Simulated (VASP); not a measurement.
Zn2CdSeS2, 6 atoms in the cell. It takes space group P4/mmm (No. 123, tetragonal). Conventional cell: a = 4.836 Å, b = 4.836 Å, c = 5.555 Å, α = 90.00°, β = 90.00°, γ = 90.00°. Zn (site symmetry mmm) has 2 Se at 2.42 Å and 4 S at 2.80 Å within 3.2 Å. Within 3.7 Å of Cd (site symmetry 4/mmm) lie 2 Se at 2.78 Å and 8 S at 3.68 Å and 8 Zn at 3.68 Å. Within 3.2 Å of Se (site symmetry 4/mmm) lie 4 Zn at 2.42 Å and 2 Cd at 2.78 Å. Within 3.8 Å of S (site symmetry 4mm) lie 2 S at 2.72 to 2.84 Å and 4 Zn at 2.80 Å and 4 Cd at 3.68 Å and 4 Se at 3.70 Å. The cell was generated, and may not be a known phase.

| Item | Value |
| --- | --- |
| Program | VASP 6.6.1 |
| Task | single point |
| Functional | PBE |
| Potentials or basis | VASP PAW PBE potentials, release 64 (Zn, Cd, Se, S) |
| Cutoff | 500 eV |
| k mesh | 3 × 3 × 2 |
| Occupations | gaussian, width 0.15 eV |
| Spin | no spin polarisation |
| Dipole correction | no |
| Further INCAR settings | ALGO = Normal; EDIFF = 1e-06; NBANDS = 36 |

Potentials or basis: VASP PAW PBE potentials, release 64 (Zn, Cd, Se, S).

Command:

```bash
$ cat potpaw_PBE.64/Zn/POTCAR potpaw_PBE.64/Cd/POTCAR potpaw_PBE.64/Se/POTCAR potpaw_PBE.64/S/POTCAR > POTCAR
$ mpirun -np 1 vasp_std > vasp.out
```

Hardware: 1 thread of Intel Xeon 8481C, with other jobs on the host.

Task: How long does it take, and how much memory?

Result: Wall time 33 s on 1 thread of Intel Xeon 8481C, on a shared host, peak memory 0.24 GiB. Counts: scf iterations 14, k points 6.
